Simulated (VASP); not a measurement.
# MgSe (I-4m2) in VASP: notebook

The runs below take MgSe through single point, with PBE.

All numbers are computed with VASP 6.6.1; they aren't measurements. Logs are shortened: lines on timing, memory, paths and dates and some standing lists are left out, and cuts for length are marked.

## (1) The cell of the first run

Symmetry: I-4m2, No. 119, tetragonal system. Conventional cell: a = 4.205 Å, b = 4.205 Å, c = 5.828 Å, α = 90.00°, β = 90.00°, γ = 90.00°. Mg (site symmetry -4m2) has 4 Se at 2.56 Å within 3.4 Å. Se (site symmetry -4m2) has 4 Mg at 2.56 Å within 3.4 Å.

## (2) Single point, PBE (uniaxial z strain -2.0%)

Input file INCAR:

```
ALGO = Normal ; EDIFF = 1E-6
ENCUT = 600 ; GGA = PE
GGA_COMPAT = False ; ISIF = 2
ISMEAR = 0 ; LASPH = True
LCHARG = False ; LREAL = False
LWAVE = False ; NBANDS = 11
NELM = 120 ; PREC = Accurate
SIGMA = 0.01
```

Input file KPOINTS:

```
k-points
0
Gamma
  4 4 4
```

Input file POSCAR:

```
MgSe
1.0
    0.0000000000      2.9735414862      2.9140706565
    2.9735414862      0.0000000000      2.9140706565
    2.9735414862      2.9735414862      0.0000000000
Mg Se
1 1
Direct
    0.0000000000      0.0000000000      0.0000000000
    0.2500000000      0.2500000000      0.2500000000
```

Potentials or basis: VASP PAW PBE potentials, release 64 (Mg, Se).

Launch:

```
$ cat potpaw_PBE.64/Mg/POTCAR potpaw_PBE.64/Se/POTCAR > POTCAR
$ mpirun -np 1 vasp_std > vasp.out
```

OUTCAR:

```text
EDIFF = 1E-6
   ENCUT = 600
   GGA = PE
   ISIF = 2
   ISMEAR = 0
   LASPH = True
   LREAL = False
   NELM = 120
   PREC = Accurate

 ion  position               nearest neighbor table
   1  0.000  0.000  0.000-   2 2.56   2 2.56   2 2.56   2 2.56
   2  0.250  0.250  0.250-   1 2.56   1 2.56   1 2.56   1 2.56

  LATTYP: Found a body centered tetragonal cell.
 ALAT       =     4.2052226981
 C/A-ratio  =     1.3859292911

  Lattice vectors:

 A1 = (   0.0000000000,  -2.9735414862,  -2.9140706565)
 A2 = (   0.0000000000,   2.9735414862,  -2.9140706565)
 A3 = (   2.9735414862,   0.0000000000,   2.9140706565)

Analysis of symmetry for initial positions (statically):
=====================================================================
 Subroutine PRICEL returns:
 Original cell was already a primitive cell.

 Routine SETGRP: Setting up the symmetry group for a
 body centered tetragonal supercell.

 Subroutine GETGRP returns: Found  8 space group operations
 (whereof  8 operations were pure point group operations)
 out of a pool of 16 trial point group operations.

The static configuration has the point symmetry D_2d.

Analysis of symmetry for dynamics (positions and initial velocities):
=====================================================================
 Subroutine PRICEL returns:
 Original cell was already a primitive cell.

 Routine SETGRP: Setting up the symmetry group for a
 body centered tetragonal supercell.

 Subroutine GETGRP returns: Found  8 space group operations
 (whereof  8 operations were pure point group operations)
 out of a pool of 16 trial point group operations.

The dynamic configuration has the point symmetry D_2d.

 Subroutine INISYM returns: Found  8 space group operations
 (whereof  8 operations are pure point group operations),
 and found     1 'primitive' translations

----------------------------------------------------------------------------------------

                                     Primitive cell

  volume of cell :      51.5321

  direct lattice vectors                    reciprocal lattice vectors
     0.000000000  2.973541486  2.914070656    -0.168149663  0.168149663  0.171581289
     2.973541486  0.000000000  2.914070656     0.168149663 -0.168149663  0.171581289
     2.973541486  2.973541486  0.000000000     0.168149663  0.168149663 -0.171581289

  length of vectors
     4.163382851  4.163382851  4.205222698     0.293238397  0.293238397  0.293238397

  position of ions in fractional coordinates (direct lattice)
     0.000000000  0.000000000  0.000000000
     0.250000000  0.250000000  0.250000000

  ion indices of the primitive-cell ions
   primitive index   ion index
                 1           1
                 2           2

----------------------------------------------------------------------------------------

 KPOINTS: k-points

Automatic generation of k-mesh.
 Grid dimensions read from file:
 generate k-points for:    4    4    4

 Generating k-lattice:

  Cartesian coordinates                     Fractional coordinates (reciprocal lattice)
    -0.042037416  0.042037416  0.042895322     0.250000000  0.000000000  0.000000000
     0.042037416 -0.042037416  0.042895322     0.000000000  0.250000000  0.000000000
     0.042037416  0.042037416 -0.042895322    -0.000000000 -0.000000000  0.250000000

  Length of vectors
     0.073309599  0.073309599  0.073309599

  Shift w.r.t. Gamma in fractional coordinates (k-lattice)
     0.000000000  0.000000000  0.000000000

 Subroutine IBZKPT returns following result:
 ===========================================

 Found     13 irreducible k-points:

 Following reciprocal coordinates:
            Coordinates               Weight
  0.000000  0.000000  0.000000      1.000000
  0.250000  0.000000  0.000000      8.000000
  0.500000  0.000000  0.000000      4.000000
  0.250000  0.250000  0.000000      2.000000
  0.500000  0.250000  0.000000      8.000000
 -0.250000  0.250000  0.000000      4.000000
  0.500000  0.500000  0.000000      1.000000
  0.250000  0.000000  0.250000      4.000000
  0.500000  0.000000  0.250000     16.000000
 -0.250000 -0.000000  0.250000      8.000000
 -0.250000  0.500000  0.250000      4.000000
  0.500000  0.000000  0.500000      2.000000
 -0.250000  0.250000  0.500000      2.000000
   k-points           NKPTS =     13   k-points in BZ     NKDIM =     13   number of bands    NBANDS=     11
   number of dos      NEDOS =    301   number of ions     NIONS =      2
   total plane-waves  NPLWV =  46656
   dimension x,y,z NGX =    36 NGY =   36 NGZ =   36
   dimension x,y,z NGXF=    72 NGYF=   72 NGZF=   72
   ions per type =               1   1
   NGX,Y,Z   is equivalent  to a cutoff of  14.37, 14.37, 14.23 a.u.
   NGXF,Y,Z  is equivalent  to a cutoff of  28.75, 28.75, 28.46 a.u.
 SYSTEM =  unknown system
   PREC   = accura    normal or accurate (medium, high low for compatibility)
   ISTART =      0    job   : 0-new  1-cont  2-samecut
   ICHARG =      2    charge: 1-file 2-atom 10-const
   ISPIN  =      1    spin polarized calculation?
   LNONCOLLINEAR =      F non collinear calculations
   LSORBIT =      F    spin-orbit coupling
   LASPH  =      T    aspherical Exc in radial PAW
   ENCUT  =  600.0 eV  44.10 Ry    6.64 a.u.   8.32  8.32  8.40*2*pi/ulx,y,z
   NELM   =    120;   NELMIN=  2; NELMDL= -5     # of ELM steps
   EDIFF  = 0.1E-05   stopping-criterion for ELM
   LREAL  =      F    real-space projection
   EDIFFG = 0.1E-04   stopping-criterion for IOM
   NSW    =      0    number of steps for IOM
   IBRION =     -1    ionic relax: 0-MD 1-quasi-New 2-CG
   NFREE  =      0    steps in history (QN), initial steepest desc. (CG)
   ISIF   =      2    stress and relaxation
   ISYM   =      2    0-nonsym 1-usesym 2-fastsym
   POTIM  = 0.5000    time-step for ionic-motion
   TEBEG  =    0.0;   TEEND  =   0.0 temperature during run
   PSTRESS=    0.0 pullay stress
   NELECT =       8.0000    total number of electrons
   NUPDOWN=      -1.0000    fix difference up-down
   EMIN   =  10.00;   EMAX   =-10.00  energy-range for DOS
   EFERMI =   0.00;   METHOD = LEGACY
   ISMEAR =     0;   SIGMA  =   0.01  broadening in eV -4-tet -1-fermi 0-gaus
   EFERMI_NEDOS =   21; number of points for ismear=-14 and -15
   IALGO  =     38    algorithm
   IMIX   =      4    mixing-type and parameters
     AMIX     =   0.40;   BMIX     =  1.00
     AMIX_MAG =   1.60;   BMIX_MAG =  1.00
  volume/ion in A,a.u.               =      25.77       173.88
  Fermi-wavevector in a.u.,A,eV,Ry     =   0.879857  1.662689 10.532930  0.774148
  Thomas-Fermi vector in A             =   2.000138
   LORBIT       =      0    0 simple, 1 ext, 2 COOP (PROOUT), +10 PAW based schemes
   GGA     = PE    functional components
   LHFCALC =     F    Hartree Fock is set to
   AEXX    =    0.0000 exact exchange contribution
   IVDW    =     0    specifies the selected vdW correction
   LEPSILON=     F    determine dielectric tensor
   LRPA    =     F    only Hartree local field effects (RPA)
 non-spin polarized calculation
 Gauss-broadening in eV      SIGMA  =   0.01
  energy-cutoff  :      600.00
  volume of cell :       51.53
 maximum number of plane-waves:      1751
 NGX is ok and might be reduce to    36
   NGX = 17   NGY = 17   NGZ = 17

 number of electron       8.0000000 magnetization

 Free energy of the ion-electron system (eV)
  ---------------------------------------------------
  ext. energy  EPLUGINS =         0.00000000
  ---------------------------------------------------
  free energy    TOTEN  =        -7.48236364 eV

  energy without entropy =       -7.48236364  energy(sigma->0) =       -7.48236364

 E-fermi :   0.9073     XC(G=0):  -8.2519

 val. band max:        0.8401974140   @ k =   0.0000   0.0000   0.0000
 cond. band min:       3.5247687239   @ k =   0.0000   0.0000   0.0000
 fundamental gap:      2.6845713099
 Fermi energy:         0.9073280898

 k-point     1 :       0.0000    0.0000    0.0000
  band No.  band energies     occupation
      1     -10.8590      2.00000
      2       0.7866      2.00000
      3       0.7866      2.00000
      4       0.8402      2.00000
      5       3.5248      0.00000
      6       7.9570      0.00000
      7       7.9570      0.00000
      8       7.9678      0.00000
      9      10.9618      0.00000
     10      11.2928      0.00000
     11      12.5992      0.00000

 k-point     2 :       0.2500    0.0000    0.0000
  band No.  band energies     occupation
      1     -10.5870      2.00000
      2      -1.2069      2.00000
      3       0.5682      2.00000
      4       0.6403      2.00000
      5       5.0579      0.00000
      6       8.0254      0.00000
      7       8.1531      0.00000
      8       8.2981      0.00000
      9      10.5477      0.00000
     10      10.5989      0.00000
     11      11.7659      0.00000

 k-point     3 :       0.5000    0.0000    0.0000
  band No.  band energies     occupation
      1     -10.2735      2.00000
      2      -2.4746      2.00000
      3       0.3785      2.00000
      4       0.4817      2.00000
      5       5.0803      0.00000
      6       7.6652      0.00000
      7       7.8534      0.00000
      8       9.0631      0.00000
      9      12.5022      0.00000
     10      13.5615      0.00000
     11      13.7714      0.00000
[... 113 lines left out ...]
 k-point    12 :       0.5000    0.0000    0.5000
  band No.  band energies     occupation
      1     -10.0916      2.00000
      2      -2.2252      2.00000
      3      -0.3036      2.00000
      4      -0.2930      2.00000
      5       4.2278      0.00000
      6       5.7623      0.00000
      7      11.6243      0.00000
      8      12.0422      0.00000
      9      12.4306      0.00000
     10      14.2974      0.00000
     11      14.6343      0.00000

 k-point    13 :      -0.2500    0.2500    0.5000
  band No.  band energies     occupation
      1     -10.0842      2.00000
      2      -1.7305      2.00000
      3      -1.1258      2.00000
      4      -0.6316      2.00000
      5       6.1032      0.00000
      6       8.1206      0.00000
      7       8.5617      0.00000
      8       8.6246      0.00000
      9      12.3452      0.00000
     10      13.6423      0.00000
     11      14.2199      0.00000

------------------------ aborting loop because EDIFF is reached ----------------------------------------

  FORCE on cell =-STRESS in cart. coord.  units (eV):
  Direction    XX          YY          ZZ          XY          YZ          ZX
  --------------------------------------------------------------------------------------
  -------------------------------------------------------------------------------------
  Total        0.6887227      0.6887227      0.7932367      0.0000000      0.0000000     -0.0000000
  in kB       21.4129689     21.4129689     24.6623981      0.0000000      0.0000000     -0.0000000
  external PRESSURE =      22.4961119 kB  Pullay stress =       0.0000000 kB

 VOLUME and BASIS-vectors are now :
 -----------------------------------------------------------------------------
  energy-cutoff  :      600.00
  volume of cell :       51.53
      direct lattice vectors                 reciprocal lattice vectors
     0.000000000  2.973541486  2.914070656    -0.168149663  0.168149663  0.171581289
     2.973541486  0.000000000  2.914070656     0.168149663 -0.168149663  0.171581289
     2.973541486  2.973541486  0.000000000     0.168149663  0.168149663 -0.171581289

 POSITION                                       TOTAL-FORCE (eV/Angst)
 -----------------------------------------------------------------------------------
      0.00000      0.00000      0.00000        -0.000000     -0.000000      0.000000
      1.48677      1.48677      1.45704         0.000000      0.000000      0.000000
 -----------------------------------------------------------------------------------
    total drift:                                0.000000      0.000000      0.000000

  FREE ENERGIE OF THE ION-ELECTRON SYSTEM (eV)
  ---------------------------------------------------
  free  energy   TOTEN  =        -7.4823636381 eV

  energy  without entropy=       -7.4823636381  energy(sigma->0) =       -7.48236364
```

Wall time 7.2 s (1 thread of AMD EPYC 9R45 (Zen 5), shared host); peak memory 0.18 GiB.

What came out:

- Free energy: -7.4824 eV
- Pressure: 2.2 GPa
- Band gap on the k mesh: 2.68 eV, direct

Stress tensor (GPa, compression positive):
```
2.14 0.00 0.00
0.00 2.14 0.00
0.00 0.00 2.47
```

Levels at points of the mesh, in eV from the valence-band top:
```
           k point  band 2  band 3  band 4  band 5  band 6  band 7
(0.00, 0.00, 0.00)   -0.05   -0.05    0.00    2.68    7.12    7.12
(0.50, 0.00, 0.00)   -3.31   -0.46   -0.36    4.24    6.82    7.01
(0.50, 0.50, 0.00)   -2.97   -1.24   -1.24    3.34    4.77   11.00
(0.50, 0.00, 0.50)   -3.07   -1.14   -1.13    3.39    4.92   10.78
```

Caveat: the k points lie up to 0.46 Å⁻¹ apart; the cell differs from its parent crystal (uniaxial z strain -2.0%).

[end of part 1 of 2]
